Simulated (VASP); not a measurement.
# CoSn2 (I4/mcm) in VASP: further runs

The runs below take CoSn2 through relaxation of cell and atoms, with PBEsol.

Program: VASP 6.6.1. These are calculated values, not measurements. Logs are shortened: lines on timing, memory, paths and dates and some standing lists are left out, and cuts for length are marked.

## Step 1: The cell of the first run

The structure is tetragonal, space group I4/mcm (No. 140). The conventional cell has a = 5.971 Å, b = 5.971 Å, c = 5.121 Å, α = 90.00°, β = 90.00°, γ = 90.00°. Within 3.4 Å of Co (site symmetry 422) lie 2 Co at 2.56 Å and 8 Sn at 2.57 Å. Sn (site symmetry m2m) has 4 Co at 2.57 Å and 11 Sn at 2.80 to 3.23 Å within 3.4 Å.

## Step 2: Relaxation of cell and atoms, PBEsol, target pressure 25 GPa, at which the enthalpy is minimised

Input file INCAR:

```
  PREC = Accurate
  ENCUT = 600
  EDIFF = 1E-7
  ISMEAR = 0
  SIGMA = 0.1
  LREAL = F
  LASPH = T
  NELM = 60
  ALGO = Fast
  ISIF = 3
  LWAVE = F
  LCHARG = F
  GGA = PS
  IBRION = 2
  NSW = 70
  EDIFFG = -0.008
  PSTRESS = 250.0
```

Input file KPOINTS:

```
Automatic mesh
0
Gamma
  10 10 10
```

Input file POSCAR:

```
CoSn2
1.0
   -2.9854458634      2.9854458634      2.5603032375
    2.9854458634     -2.9854458634      2.5603032375
    2.9854458634      2.9854458634     -2.5603032375
Co Sn
2 4
Direct
    0.2500000000      0.2500000000      0.0000000000
    0.7500000000      0.7500000000      0.0000000000
    0.6655537758      0.1655537758      0.8311075517
    0.1655537758      0.3344462242      0.5000000000
    0.3344462242      0.8344462242      0.1688924483
    0.8344462242      0.6655537758      0.5000000000
```

Potentials or basis: VASP PAW PBE potentials, release 64 (Co, Sn_d).

On the command line:

```sh
$ cat potpaw_PBE.64/Co/POTCAR potpaw_PBE.64/Sn_d/POTCAR > POTCAR
$ mpirun -np 1 vasp_std > vasp.out
```

OUTCAR:

```text
PREC = Accurate
   ENCUT = 600
   EDIFF = 1E-7
   ISMEAR = 0
   LREAL = F
   LASPH = T
   NELM = 60
   ISIF = 3
   GGA = PS
   IBRION = 2
   NSW = 70
   EDIFFG = -0.008
   PSTRESS = 250.0

 ion  position               nearest neighbor table
   1  0.250  0.250  0.000-   2 2.56   2 2.56   5 2.57   3 2.57   6 2.57   4 2.57   6 2.57   4 2.57
                             3 2.57   5 2.57
   2  0.750  0.750  0.000-   1 2.56   1 2.56   5 2.57   3 2.57   6 2.57   6 2.57   4 2.57   4 2.57
                             5 2.57   3 2.57
   3  0.666  0.166  0.831-   1 2.57   2 2.57   1 2.57   2 2.57   5 2.80   5 2.93   5 2.93   4 3.15
                             6 3.15   6 3.15   4 3.15   4 3.23   6 3.23   6 3.23   4 3.23
   4  0.166  0.334  0.500-   2 2.57   1 2.57   1 2.57   2 2.57   6 2.80   6 2.93   6 2.93   5 3.15
                             3 3.15   5 3.15   3 3.15   3 3.23   5 3.23   5 3.23   3 3.23
   5  0.334  0.834  0.169-   1 2.57   2 2.57   1 2.57   2 2.57   3 2.80   3 2.93   3 2.93   6 3.15
                             4 3.15   6 3.15   4 3.15   6 3.23   4 3.23   4 3.23   6 3.23
   6  0.834  0.666  0.500-   1 2.57   2 2.57   2 2.57   1 2.57   4 2.80   4 2.93   4 2.93   5 3.15
                             3 3.15   5 3.15   3 3.15   3 3.23   5 3.23   3 3.23   5 3.23

  LATTYP: Found a body centered tetragonal cell.
 ALAT       =     5.9708917268
 C/A-ratio  =     0.8575949304

  Lattice vectors:

 A1 = (  -2.9854458634,   2.9854458634,   2.5603032375)
 A2 = (   2.9854458634,  -2.9854458634,   2.5603032375)
 A3 = (   2.9854458634,   2.9854458634,  -2.5603032375)

Analysis of symmetry for initial positions (statically):
=====================================================================
 Subroutine PRICEL returns:
 Original cell was already a primitive cell.

 Routine SETGRP: Setting up the symmetry group for a
 body centered tetragonal supercell.

 Subroutine GETGRP returns: Found 16 space group operations
 (whereof  8 operations were pure point group operations)
 out of a pool of 16 trial point group operations.

The static configuration has the point symmetry C_4h.
 The point group associated with its full space group is D_4h.

Analysis of symmetry for dynamics (positions and initial velocities):
=====================================================================
 Subroutine PRICEL returns:
 Original cell was already a primitive cell.

 Routine SETGRP: Setting up the symmetry group for a
 body centered tetragonal supercell.

 Subroutine GETGRP returns: Found 16 space group operations
 (whereof  8 operations were pure point group operations)
 out of a pool of 16 trial point group operations.

The dynamic configuration has the point symmetry C_4h.
 The point group associated with its full space group is D_4h.

 Subroutine INISYM returns: Found 16 space group operations
 (whereof  8 operations are pure point group operations),
 and found     1 'primitive' translations

----------------------------------------------------------------------------------------

                                     Primitive cell

  volume of cell :      91.2788

  direct lattice vectors                    reciprocal lattice vectors
    -2.985445863  2.985445863  2.560303237     0.000000000  0.167479172  0.195289368
     2.985445863 -2.985445863  2.560303237     0.167479172  0.000000000  0.195289368
     2.985445863  2.985445863 -2.560303237     0.167479172  0.167479172  0.000000000

  length of vectors
     4.937704596  4.937704596  4.937704596     0.257268751  0.257268751  0.236851316

  position of ions in fractional coordinates (direct lattice)
     0.250000000  0.250000000  0.000000000
     0.750000000  0.750000000  0.000000000
     0.665553776  0.165553776  0.831107552
     0.165553776  0.334446224  0.500000000
     0.334446224  0.834446224  0.168892448
     0.834446224  0.665553776  0.500000000

  ion indices of the primitive-cell ions
   primitive index   ion index
                 1           1
                 2           2
                 3           3
                 4           4
                 5           5
                 6           6

----------------------------------------------------------------------------------------

 KPOINTS: Automatic mesh

Automatic generation of k-mesh.
 Grid dimensions read from file:
 generate k-points for:   10   10   10

 Generating k-lattice:

  Cartesian coordinates                     Fractional coordinates (reciprocal lattice)
     0.000000000  0.016747917  0.019528937     0.100000000 -0.000000000  0.000000000
     0.016747917  0.000000000  0.019528937    -0.000000000  0.100000000  0.000000000
     0.016747917  0.016747917  0.000000000     0.000000000  0.000000000  0.100000000

  Length of vectors
     0.025726875  0.025726875  0.023685132

  Shift w.r.t. Gamma in fractional coordinates (k-lattice)
     0.000000000  0.000000000  0.000000000

 Subroutine IBZKPT returns following result:
 ===========================================

 Found    102 irreducible k-points:

 Following reciprocal coordinates:
            Coordinates               Weight
  0.000000  0.000000  0.000000      1.000000
  0.100000 -0.000000  0.000000      8.000000
  0.200000 -0.000000  0.000000      8.000000
  0.300000 -0.000000  0.000000      8.000000
  0.400000 -0.000000  0.000000      8.000000
  0.500000 -0.000000  0.000000      4.000000
[... 16 lines left out ...]
  0.300000  0.300000  0.000000      8.000000
  0.400000  0.300000  0.000000     16.000000
 [... further k-points ...]
   k-points           NKPTS =    102   k-points in BZ     NKDIM =    102   number of bands    NBANDS=     44
   number of dos      NEDOS =    301   number of ions     NIONS =      6
   total plane-waves  NPLWV =  64000
   dimension x,y,z NGX =    40 NGY =   40 NGZ =   40
   dimension x,y,z NGXF=    80 NGYF=   80 NGZF=   80
   ions per type =               2   4
   NGX,Y,Z   is equivalent  to a cutoff of  13.47, 13.47, 13.47 a.u.
   NGXF,Y,Z  is equivalent  to a cutoff of  26.93, 26.93, 26.93 a.u.
 SYSTEM =  unknown system
   PREC   = accura    normal or accurate (medium, high low for compatibility)
   ISTART =      0    job   : 0-new  1-cont  2-samecut
   ICHARG =      2    charge: 1-file 2-atom 10-const
   ISPIN  =      1    spin polarized calculation?
   LNONCOLLINEAR =      F non collinear calculations
   LSORBIT =      F    spin-orbit coupling
   LASPH  =      T    aspherical Exc in radial PAW
   ENCUT  =  600.0 eV  44.10 Ry    6.64 a.u.   9.86  9.86  9.86*2*pi/ulx,y,z
   NELM   =     60;   NELMIN=  2; NELMDL= -5     # of ELM steps
   EDIFF  = 0.1E-06   stopping-criterion for ELM
   LREAL  =      F    real-space projection
   EDIFFG = -.8E-02   stopping-criterion for IOM
   NSW    =     70    number of steps for IOM
   IBRION =      2    ionic relax: 0-MD 1-quasi-New 2-CG
   NFREE  =      1    steps in history (QN), initial steepest desc. (CG)
   ISIF   =      3    stress and relaxation
   ISYM   =      2    0-nonsym 1-usesym 2-fastsym
   POTIM  = 0.5000    time-step for ionic-motion
   TEBEG  =    0.0;   TEEND  =   0.0 temperature during run
   PSTRESS=  250.0 pullay stress
   NELECT =      74.0000    total number of electrons
   NUPDOWN=      -1.0000    fix difference up-down
   EMIN   =  10.00;   EMAX   =-10.00  energy-range for DOS
   EFERMI =   0.00;   METHOD = LEGACY
   ISMEAR =     0;   SIGMA  =   0.10  broadening in eV -4-tet -1-fermi 0-gaus
   EFERMI_NEDOS =   21; number of points for ismear=-14 and -15
   IALGO  =     68    algorithm
   IMIX   =      4    mixing-type and parameters
     AMIX     =   0.40;   BMIX     =  1.00
     AMIX_MAG =   1.60;   BMIX_MAG =  1.00
  volume/ion in A,a.u.               =      15.21       102.66
  Fermi-wavevector in a.u.,A,eV,Ry     =   1.526495  2.884658 31.704131  2.330188
  Thomas-Fermi vector in A             =   2.634521
   LORBIT       =      0    0 simple, 1 ext, 2 COOP (PROOUT), +10 PAW based schemes
   GGA     = PS    functional components
   LHFCALC =     F    Hartree Fock is set to
   AEXX    =    0.0000 exact exchange contribution
   IVDW    =     0    specifies the selected vdW correction
   LEPSILON=     F    determine dielectric tensor
   LRPA    =     F    only Hartree local field effects (RPA)
 conjugate gradient relaxation of ions
 non-spin polarized calculation
 RMM-DIIS sequential band-by-band and
 Gauss-broadening in eV      SIGMA  =   0.10
  energy-cutoff  :      600.00
  volume of cell :       91.28
 maximum number of plane-waves:      3070
   NGX = 19   NGY = 19   NGZ = 19

--------------------------------------- Ionic step        1  -------------------------------------------

 number of electron      73.9999998 magnetization

 Free energy of the ion-electron system (eV)
  ---------------------------------------------------
  ext. energy  EPLUGINS =         0.00000000
  ---------------------------------------------------
  free energy    TOTEN  =       -32.21147258 eV

  energy without entropy =      -32.20090941  energy(sigma->0) =      -32.20619100

------------------------ aborting loop because EDIFF is reached ----------------------------------------

  FORCE on cell =-STRESS in cart. coord.  units (eV):
  Direction    XX          YY          ZZ          XY          YZ          ZX
  --------------------------------------------------------------------------------------
  -------------------------------------------------------------------------------------
  Total       15.1681479     15.1681479     15.3292059      0.0000000      0.0000000      0.0000000
  in kB      266.2400223    266.2400223    269.0670032      0.0000000      0.0000000      0.0000000
  external PRESSURE =      17.1823493 kB  Pullay stress =     250.0000000 kB
[... 237 lines left out ...]
  enthalpy is  TOTEN    =       -17.9729785150 eV   P V=       14.3430711395

--------------------------------------- Ionic step        7  -------------------------------------------

 number of electron      74.0000003 magnetization

 Free energy of the ion-electron system (eV)
  ---------------------------------------------------
  ext. energy  EPLUGINS =         0.00000000
  ---------------------------------------------------
  free energy    TOTEN  =       -32.31921754 eV

  energy without entropy =      -32.30874014  energy(sigma->0) =      -32.31397884

 E-fermi :  13.2441     XC(G=0): -12.9017

 val. band max:       13.2433262848   @ k =  -0.3000  -0.3000   0.3000
 cond. band min:      13.2640841356   @ k =  -0.2000  -0.3000   0.2000
 fundamental gap:      0.0207578509
 Fermi energy:        13.2441254143

 k-point     1 :       0.0000    0.0000    0.0000
  band No.  band energies     occupation
      1      -8.5137      2.00000
      2      -8.5090      2.00000
      3      -8.4610      2.00000
      4      -8.4610      2.00000
      5      -8.4495      2.00000
      6      -8.4391      2.00000
[... 1117 lines left out ...]
     43      17.3202      0.00000
     44      18.0516      0.00000

 [... further k-points ...]

------------------------ aborting loop because EDIFF is reached ----------------------------------------

  FORCE on cell =-STRESS in cart. coord.  units (eV):
  Direction    XX          YY          ZZ          XY          YZ          ZX
  --------------------------------------------------------------------------------------
  -------------------------------------------------------------------------------------
  Total       14.3612438     14.3612438     14.3456670      0.0000000      0.0000000      0.0000000
  in kB      250.2621861    250.2621861    249.9907422      0.0000000      0.0000000      0.0000000
  external PRESSURE =       0.1717048 kB  Pullay stress =     250.0000000 kB
[... 21 lines left out ...]
  FREE ENERGIE OF THE ION-ELECTRON SYSTEM (eV)
  ---------------------------------------------------
  free  energy   TOTEN  =       -32.3192175366 eV

  energy  without entropy=      -32.3087401422  energy(sigma->0) =      -32.31397884

  enthalpy is  TOTEN    =       -17.9730192664 eV   P V=       14.3461982702

 reached required accuracy - stopping structural energy minimisation
```

Run time: 23 min. Hardware: 1 thread of Intel Xeon 6975P-C (Granite Rapids), shared host; peak memory 0.52 GiB.

Results:

- Free energy: -32.3192 eV
- Relaxed volume: 15.32 Å³/atom
- Relaxed cell: a = 4.949 Å, b = 4.949 Å, c = 4.949 Å, α = 105.61°, β = 105.61°, γ = 117.50°
- Space group after relaxing (to 0.1 Å): I4/mcm (No. 140)
- Energy change on relaxing (the run minimises the enthalpy): -18.0 meV/atom
- Ionic steps: 7
- Pressure after relaxing: 25.0 GPa
- Band gap on the k mesh: zero (bands 37 and 38 overlap by 1.65 eV)

Step by step:
```tsv
step	energy change (eV)	largest force (eV/Å)	pressure (GPa)	volume (Å³)
1	0.0000	0.0969	26.72	91.28
2	-0.3255	0.0096	21.20	93.45
3	-0.1148	0.0610	24.85	91.99
4	-0.1111	0.0620	24.93	91.96
5	-0.1057	0.0140	25.00	91.93
6	-0.1046	0.0043	25.02	91.92
7	-0.1077	0.0001	25.02	91.94
```

Final structure:
```yaml
crystal:
  lattice:
    - [-2.99207, 2.99207, 2.56747]
    - [2.99207, -2.99207, 2.56747]
    - [2.99207, 2.99207, -2.56747]
  atoms:
    - { symbol: Co, position: [0.25000, 0.25000, 0.00000] }
    - { symbol: Co, position: [0.75000, 0.75000, 0.00000] }
    - { symbol: Sn, position: [0.66495, 0.16495, 0.82991] }
    - { symbol: Sn, position: [0.16495, 0.33505, 0.50000] }
    - { symbol: Sn, position: [0.33505, 0.83505, 0.17009] }
    - { symbol: Sn, position: [0.83505, 0.66495, 0.50000] }
```

Levels at points of the mesh, in eV from the Fermi level:
```tsv
k point	band 35	band 36	band 37	band 38	band 39	band 40
(0.00, 0.00, 0.00)	-1.46	-1.24	-0.73	-0.73	0.56	0.58
(0.50, 0.00, 0.00)	-0.90	-0.90	0.25	0.25	2.55	2.55
(0.50, 0.50, 0.00)	-1.29	-0.88	-0.73	0.90	1.11	2.10
(0.50, 0.50, 0.50)	-0.87	0.31	0.83	1.83	2.80	2.80
```

Caveat: the cell is relaxed towards a set pressure, so the run minimises the enthalpy, not the energy; the PAW data sets were made with another functional, which shifts forces and pressure a little; spin-orbit coupling is left out, which moves the levels of the heavy elements; the run has no spin polarisation.

(Continued in part 2 of 3.)

The gap in the log of VASP goes by the Fermi energy; the results here count the filled bands.